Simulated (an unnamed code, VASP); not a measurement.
Two plane-wave programs on CsI

```
Cs I
1.0
     0.00000    3.76351    3.76351
     3.76351    0.00000    3.76351
     3.76351    3.76351    0.00000
Cs I
1 1
Direct
  0.00000 0.00000 0.00000
  0.50000 0.50000 0.50000
```

Alike in both runs: task single point; functional PBE; k mesh 6 × 6 × 6; occupations gaussian, width 0.02 eV; no spin polarisation.

|  | VASP | unnamed code |
| --- | --- | --- |
| version | VASP 6.6.1 | unnamed code |
| potentials or method | VASP PAW PBE potentials, release 64 (Cs_sv, I), cutoff 500 eV | scalar-relativistic, plane waves, PAW |
| valence electrons in the cell | 16 | 26 |

|  | VASP | unnamed code | unnamed code less VASP |
| --- | --- | --- | --- |
| gap on the k mesh at the Fermi level (eV) | 4.14 | 4.15 | +0.014 |
| least direct gap on the mesh (eV) | 4.14 | 4.15 | +0.014 |
| pressure (GPa) | 1.5 | 1.5 | -0.04 |

The functional is the same, so the differences come from potentials, cutoffs and numerics. VASP's potentials hold 16 valence electrons a cell and the unnamed code's 26, so a difference there can come from the potentials and not from the codes.

Neither program's run includes spin-orbit coupling.

Run times:

- unnamed code: 2.4 s of wall time on 1 thread (processor not recorded), started by `dft run input.yaml --threads 1 --pin off --max-ram 2560MiB --backend cpu --events-out ev --progress --plain --runs-dir out`.

Each run was timed once on a shared host, so it is rough. A time includes anything else that the run computed. The unnamed code was a development build. These times show the scale of the cost.
